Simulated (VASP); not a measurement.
Set up this calculation in VASP 6.6.1, as the native input.

| Quantity | Value |
| --- | --- |
| Task | relaxation of cell and atoms |
| Functional | PBE |
| Potentials or basis | VASP PAW PBE potentials, release 64 (Ni, H) |
| Cutoff | 600 eV |
| k mesh | 6 × 6 × 4 |
| Occupations | gaussian, width 0.1 eV |
| Spin | no spin polarisation |
| Dipole correction | no |
| Further INCAR settings | ALGO = Normal; EDIFF = 1e-07; IBRION = 2; EDIFFG = -0.04; NSW = 90; ISIF = 3 |

The structure of Ni3H2 lies in POSCAR:

```
Ni3H2
1.0
    3.1067476950      0.0000000000      0.0000000000
   -1.5533738475      2.6905224270      0.0000000000
    0.0000000000      0.0000000000      4.8335947641
Ni H
3 2
Direct
    0.0000000000      0.0000000000      0.0000000000
    0.3333333333      0.6666666667      0.6450000000
    0.6666666667      0.3333333333      0.3550000000
    0.3333333333      0.6666666667      0.2450000000
    0.6666666667      0.3333333333      0.7550000000
```

One way to write it, as run:

INCAR

```
SYSTEM = Ni3H2
ALGO     = Normal         ! electronic algorithm
EDIFF    = 1E-7           ! SCF threshold, eV
EDIFFG   = -0.04          ! ionic threshold
ENCUT    = 600            ! plane-wave cutoff, eV
GGA      = PE             ! functional
IBRION   = 2              ! ionic algorithm
ISIF     = 3              ! what is computed and relaxed
ISMEAR   = 0              ! smearing method
LASPH    = .True.         ! aspherical terms in the spheres
LCHARG   = .False.        ! write CHGCAR
LREAL    = .False.        ! projectors in reciprocal space
LWAVE    = .False.        ! write WAVECAR
NELM     = 80             ! most SCF steps
NSW      = 90             ! ionic steps
PREC     = Accurate       ! precision mode
SIGMA    = 0.1            ! smearing width, eV
```

KPOINTS

```
k-points
0
Gamma
  6 6 4
  0 0 0
```

Potentials or basis: VASP PAW PBE potentials, release 64 (Ni, H).

Launch:

```bash
$ cat potpaw_PBE.64/Ni/POTCAR potpaw_PBE.64/H/POTCAR > POTCAR
$ mpirun -np 1 vasp_std > vasp.out
```

Results of the run:

```
Relaxed volume                        : 7.31 Å³/atom
Relaxed cell                          : a = 2.578 Å, b = 2.578 Å, c = 6.350 Å, α = 90.00°, β = 90.00°, γ = 120.00°
Space group after relaxing (to 0.1 Å) : P-3m1 (No. 164)
Energy gained by relaxing             : 333.4 meV/atom
Ionic steps                           : 20
Pressure after relaxing               : 0.5 GPa
Largest force after relaxing          : 0.036 eV/Å
Band gap on the k mesh                : zero (bands 16 and 17 overlap by 2.33 eV)
```

Caveat: the k points lie up to 0.47 Å⁻¹ apart in the final cell, too coarse for converged energies and pressures of a metal; a cell axis changed by over 15 % at a fixed basis, so the end point is rough.

Wall time 9.2 min on 1 thread of AMD EPYC 7R13 Processor (Zen 3) (shared host), peak memory 0.16 GiB.
